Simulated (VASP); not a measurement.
# In3PN2 (P-4m2) in VASP: a series of runs, part 2 of 2

VASP 6.6.1. The steps go on from the part before.

## Step 3: Single point, PBE

This run uses another cell than the first one, of 19.41 Å³/atom.

The input, INCAR:

```
SYSTEM = In3PN2
PREC = Accurate
ENCUT = 600
EDIFF = 1E-6
ISMEAR = 0
SIGMA = 0.15
LREAL = .False.
LASPH = .True.
NELM = 120
ALGO = Normal
ISIF = 2
LWAVE = .False.
LCHARG = .True.
GGA = PE
LELF = .True.
LVHAR = .True.
NBANDS = 36
GGA_COMPAT = .False.
```

The input, KPOINTS:

```
Automatic mesh
0
Gamma
  3 3 2
  0 0 0
```

The input, POSCAR:

```
In3PN2
1.0
    3.4782521282      0.0000000000      0.0000000000
    0.0000000000      3.4782521282      0.0000000000
    0.0000000000      0.0000000000      9.6276696581
In P N
3 1 2
Direct
    0.5000000000      0.0000000000      0.3836527957
    0.0000000000      0.5000000000      0.6163472043
    0.0000000000      0.0000000000      0.0000000000
    0.5000000000      0.5000000000      0.0000000000
    0.5000000000      0.0000000000      0.6169632806
    0.0000000000      0.5000000000      0.3830367194
```

Potentials or basis: VASP PAW PBE potentials, release 64 (In_d, P, N).

Command:

```bash
> cat potpaw_PBE.64/In_d/POTCAR potpaw_PBE.64/P/POTCAR potpaw_PBE.64/N/POTCAR > POTCAR
> mpirun -np 1 vasp_std > vasp.out
```

OUTCAR:

```text
SYSTEM = In3PN2
   PREC = Accurate
   ENCUT = 600
   EDIFF = 1E-6
   ISMEAR = 0
   LREAL = .False.
   LASPH = .True.
   NELM = 120
   ISIF = 2
   GGA = PE

 ion  position               nearest neighbor table
   1  0.500  0.000  0.384-   5 2.25   6 2.46   6 2.46   6 2.46   6 2.46   2 3.33   2 3.33   2 3.33
                             2 3.33
   2  0.000  0.500  0.616-   6 2.25   5 2.46   5 2.46   5 2.46   5 2.46   1 3.33   1 3.33   1 3.33
                             1 3.33
   3  0.000  0.000  0.000-   4 2.46   4 2.46   4 2.46   4 2.46
   4  0.500  0.500  0.000-   3 2.46   3 2.46   3 2.46   3 2.46
   5  0.500  0.000  0.617-   1 2.25   2 2.46   2 2.46   2 2.46   2 2.46
   6  0.000  0.500  0.383-   2 2.25   1 2.46   1 2.46   1 2.46   1 2.46

  LATTYP: Found a simple tetragonal cell.
 ALAT       =     3.4782521282
 C/A-ratio  =     2.7679619830

  Lattice vectors:

 A1 = (   3.4782521282,   0.0000000000,   0.0000000000)
 A2 = (   0.0000000000,   3.4782521282,   0.0000000000)
 A3 = (   0.0000000000,   0.0000000000,   9.6276696581)

Analysis of symmetry for initial positions (statically):
[... 167 lines left out ...]
 fundamental gap:      0.0641144534
 Fermi energy:         5.7893565887

 k-point     1 :       0.0000    0.0000    0.0000
  band No.  band energies     occupation
      1      -9.6754      2.00000
      2      -9.3351      2.00000
      3      -9.2208      2.00000
      4      -9.0829      2.00000
      5      -9.0829      2.00000
      6      -9.0484      2.00000
[... 223 lines left out ...]
     35      13.3383      0.00000
     36      13.6941      0.00000

------------------------ aborting loop because EDIFF is reached ----------------------------------------

  FORCE on cell =-STRESS in cart. coord.  units (eV):
  Direction    XX          YY          ZZ          XY          YZ          ZX
  --------------------------------------------------------------------------------------
  -------------------------------------------------------------------------------------
  Total       -0.0628425     -0.0628425      0.4937272      0.0000000      0.0000000      0.0000000
  in kB       -0.8644113     -0.8644113      6.7913220      0.0000000      0.0000000      0.0000000
  external PRESSURE =       1.6874998 kB  Pullay stress =       0.0000000 kB

 VOLUME and BASIS-vectors are now :
 -----------------------------------------------------------------------------
  energy-cutoff  :      600.00
  volume of cell :      116.48
      direct lattice vectors                 reciprocal lattice vectors
     3.478252128  0.000000000  0.000000000     0.287500723  0.000000000  0.000000000
     0.000000000  3.478252128  0.000000000     0.000000000  0.287500723  0.000000000
     0.000000000  0.000000000  9.627669658     0.000000000  0.000000000  0.103867295

 POSITION                                       TOTAL-FORCE (eV/Angst)
 -----------------------------------------------------------------------------------
      1.73913      0.00000      3.69368         0.000000     -0.000000      0.003773
      0.00000      1.73913      5.93399        -0.000000     -0.000000     -0.003773
      0.00000      0.00000      0.00000         0.000000     -0.000000      0.000000
      1.73913      1.73913      0.00000        -0.000000     -0.000000      0.000000
      1.73913      0.00000      5.93992        -0.000000     -0.000000      0.053966
      0.00000      1.73913      3.68775        -0.000000      0.000000     -0.053966
 -----------------------------------------------------------------------------------
    total drift:                                0.000000      0.000000     -0.000000

  FREE ENERGIE OF THE ION-ELECTRON SYSTEM (eV)
  ---------------------------------------------------
  free  energy   TOTEN  =       -24.8853559368 eV

  energy  without entropy=      -24.7944946188  energy(sigma->0) =      -24.83992528
```

OSZICAR:

```text
N       E                     dE             d eps       ncg     rms          rms(c)
DAV:   1     0.593365766833E+03    0.59337E+03   -0.27370E+04   432   0.210E+03
DAV:   2     0.614787484835E+02   -0.53189E+03   -0.51507E+03   440   0.515E+02
DAV:   3    -0.237714374096E+02   -0.85250E+02   -0.81933E+02   508   0.199E+02
DAV:   4    -0.304280561310E+02   -0.66566E+01   -0.65875E+01   560   0.541E+01
DAV:   5    -0.306105218385E+02   -0.18247E+00   -0.18226E+00   616   0.914E+00    0.144E+01
DAV:   6    -0.255180936193E+02    0.50924E+01   -0.22520E+01   680   0.451E+01    0.111E+01
DAV:   7    -0.253814293713E+02    0.13666E+00   -0.51277E+00   652   0.130E+01    0.409E+00
DAV:   8    -0.250375566241E+02    0.34387E+00   -0.69587E-01   612   0.595E+00    0.238E+00
DAV:   9    -0.249912064217E+02    0.46350E-01   -0.13686E+00   668   0.382E+00    0.327E+00
DAV:  10    -0.248960423079E+02    0.95164E-01   -0.88391E-01   632   0.215E+00    0.112E+00
DAV:  11    -0.249631655941E+02   -0.67123E-01   -0.71019E-01   644   0.136E+00    0.246E+00
DAV:  12    -0.248913857115E+02    0.71780E-01   -0.67284E-02   576   0.863E-01    0.741E-01
DAV:  13    -0.248857455761E+02    0.56401E-02   -0.88931E-02   660   0.396E-01    0.237E-01
DAV:  14    -0.248853902770E+02    0.35530E-03   -0.19228E-03   480   0.166E-01    0.116E-01
DAV:  15    -0.248862524903E+02   -0.86221E-03   -0.19311E-03   648   0.842E-02    0.268E-01
DAV:  16    -0.248853968334E+02    0.85566E-03   -0.21132E-03   712   0.963E-02    0.768E-02
DAV:  17    -0.248853563839E+02    0.40449E-04   -0.85515E-05   504   0.336E-02    0.506E-02
DAV:  18    -0.248853559368E+02    0.44713E-06   -0.20955E-06   412   0.959E-03
   1 F= -.24885356E+02 E0= -.24839925E+02  d E =-.908613E-01
```

stdout:

```text
POSCAR found type information on POSCAR InP N
 POSCAR found :  3 types and       6 ions
 scaLAPACK will be used
 LDA part: xc-table for (Slater+PW92), standard interpolation
 POSCAR, INCAR and KPOINTS ok, starting setup
 FFT: planning ... GRIDC
 FFT: planning ... GRID_SOFT
 FFT: planning ... GRID
 WAVECAR not read
 entering main loop
```

It took 42 s on 1 thread of Intel Xeon 8481C, shared host; peak memory 0.25 GiB.

Results:

- Free energy: -24.8854 eV
- Pressure: 0.2 GPa
- Largest force: 0.054 eV/Å
- Band gap on the k mesh: zero (bands 27 and 28 overlap by 0.69 eV)

Forces in eV/Å, atoms in the order of the input:
```
In   0.000  0.000  0.004
In   0.000  0.000 -0.004
In   0.000  0.000  0.000
P    0.000  0.000  0.000
N    0.000  0.000  0.054
N    0.000  0.000 -0.054
```

Levels at points of the mesh, in eV from the Fermi level:
```
           k point  band 25  band 26  band 27  band 28  band 29  band 30
(0.00, 0.00, 0.00)    -1.65    -1.26    -0.70    -0.70     1.06     1.82
(0.00, 0.00, 0.50)    -1.71    -0.69    -0.69    -0.37     0.89     1.79
```

Caveat: the k points lie up to 0.60 Å⁻¹ apart, too coarse for converged energies and pressures of a metal; semilocal functionals underestimate gaps, and a narrow one can read as zero; spin-orbit coupling is left out, which moves the levels of the heavy elements.

The gap in the log of VASP goes by the Fermi energy; the results here count the filled bands.